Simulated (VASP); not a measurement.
Runs of VASP 6.6.1 on Tc. The structure is that of space group Fm-3m (No. 225), or close to it. The cells are those of the table. This isn't the form of Tc at room conditions, which is hcp.

```csv
task,cell,cutoff (eV),smearing,gap on the mesh (eV),pressure (GPa)
single point,"a = 2.751, b = 2.751, c = 2.772 Å, angles 59.8, 59.8, 60.5°, 1 atom",500,fermi-dirac 0.05 eV,none,-6.9
single point,"a = 2.758 Å, angles 60.0°, 1 atom",500,fermi-dirac 0.15 eV,none,-6.4
single point,"a = 2.758 Å, angles 60.0°, 1 atom",500,methfessel-paxton 0.2 eV,none,-7.0
electric field gradients,"a = 2.751, b = 2.751, c = 2.772 Å, angles 59.8, 59.8, 60.5°, 1 atom",400,fermi-dirac 0.05 eV,none,(a)
single point,"a = 2.758 Å, angles 60.0°, 1 atom",500,methfessel-paxton 0.15 eV,none,-7.0
```

Alike in all rows: level PBE; potentials or basis VASP PAW PBE potentials, release 64 (Tc_pv); no spin polarisation; k mesh 14 × 14 × 14.

Question: Fill in the values left out.

Answer: (a) -7.9.

Caveats: the cell stands under tension.

A k mesh can miss the band edges, and the runs leave out spin-orbit coupling on Tc.

A gap of «none» marks levels without a gap at the run's occupations.

Run times: 5 timed runs behind this needed 13 to 24 s of wall time each (median 14 s), on one MPI rank of AMD EPYC 7R13 (Zen 3). Launch command: `mpirun -np 1 vasp_std > vasp.out`. The hosts were shared with other jobs.
